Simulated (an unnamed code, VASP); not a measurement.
## One calculation of Be2S3, two programs

```
Be S
1.0
     2.35998   -2.60534    0.00960
     2.35998    2.60534    0.00960
    -0.32608    0.00000    6.51096
Be S
2 3
Direct
  0.49763 0.94978 0.81111
  0.05022 0.50237 0.18889
  0.37990 0.43490 0.64390
  0.56510 0.62010 0.35610
  0.00715 0.99285 0.00000
```

Alike in both runs: task single point; functional HSE06; k mesh 6 × 6 × 4; occupations gaussian, width 0.02 eV; no spin polarisation.

|  | VASP | unnamed code |
| --- | --- | --- |
| version | VASP 6.6.1 | unnamed code |
| potentials or method | VASP PAW PBE potentials, release 64 (Be, S) | scalar-relativistic, plane waves, PAW |
| plane-wave cutoff (eV) | 520 | 420 |
| valence electrons in the cell | 22 | 22 |

|  | VASP | unnamed code | unnamed code less VASP |
| --- | --- | --- | --- |
| gap on the k mesh at the Fermi level (eV) | 2.33 | 2.32 | -0.018 |
| least direct gap on the mesh (eV) | 3.11 | 3.10 | -0.013 |
| pressure (GPa) | -1.9 | -1.6 | +0.30 |
| traceless stress, the component that is largest in VASP (GPa) | -0.86 | -0.61 | +0.251 |
| rms of the force components (eV/Å) | 0.192 | 0.144 | -0.0483 |

Atom by atom the forces differ by 0.049 eV/Å (rms over components). The unnamed code's warnings: stress exchange threshold loose, stress scf threshold loose.

Cost of the runs:

|  | VASP | unnamed code |
| --- | --- | --- |
| wall time | not given | 7.0 min |
| run on | 4 cores (one MPI rank each) | 1 thread |
| processor | Intel Xeon Platinum 8259CL (Skylake/Cascade Lake) | Intel Xeon Platinum 8488C (Sapphire Rapids) |
| launch command | `mpirun -np 4 vasp_std > vasp.out` | `dft run input.yaml --threads 1 --pin off --max-ram 2560MiB --backend cpu --events-out ev --progress --plain --runs-dir out` |

Each run was timed once on a shared host, so it is rough. A time includes anything else that the run computed. The unnamed code was a development build. These times show the scale of the cost.
